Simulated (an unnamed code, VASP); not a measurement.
**MgO in VASP and in the unnamed code**

```xyz
4
Lattice="2.9686 0.0000 -0.0001 0.0000 3.0002 0.0000 -0.9719 0.0000 5.3314" Properties=species:S:1:pos:R:3 pbc="T T T"
Mg    0.0000    0.0000    0.0000
Mg    0.9983    1.5001    2.6656
O     0.4865    0.0000    3.9549
O     1.5102    0.0000    1.3763
```

Change from the starting cell: ordered vacancies on the anion sites of cadmium iodide (P2/m, No. 10).

Alike in both runs: functional PBE; k mesh 10 × 10 × 6; occupations gaussian, width 0.02 eV; no spin polarisation.

The unnamed code relaxed the structure, and its values are those at the end. VASP's run is a single point on that final structure, the one shown.

```csv
,VASP,unnamed code
version,VASP 6.6.1,unnamed code
potentials or method,"VASP PAW PBE potentials, release 64 (Mg, O)","scalar-relativistic, plane waves, PAW"
plane-wave cutoff (eV),520,420
valence electrons in the cell,16,32
```

|  | VASP | unnamed code | unnamed code less VASP |
| --- | --- | --- | --- |
| gap on the k mesh at the Fermi level (eV) | 1.50 | 1.52 | +0.022 |
| least direct gap on the mesh (eV) | 1.62 | 1.65 | +0.022 |
| pressure (GPa) | -0.4 | 0.0 | +0.39 |

VASP's potentials hold 16 valence electrons a cell and the unnamed code's 32, so a difference there can come from the potentials and not from the codes.

Cost of the runs:

- unnamed code: 27 s of wall time on 1 thread of an Intel Xeon at 2.7 GHz, started by `dft run input.yaml --threads 1 --pin off --max-ram 2560MiB --backend cpu --events-out ev --progress --plain --runs-dir out`.

Each run was timed once on a host shared with other jobs, which can slow it. The unnamed code's time covers its whole relaxation, of 4 steps. The unnamed code was a development build. These times show the scale of the cost.
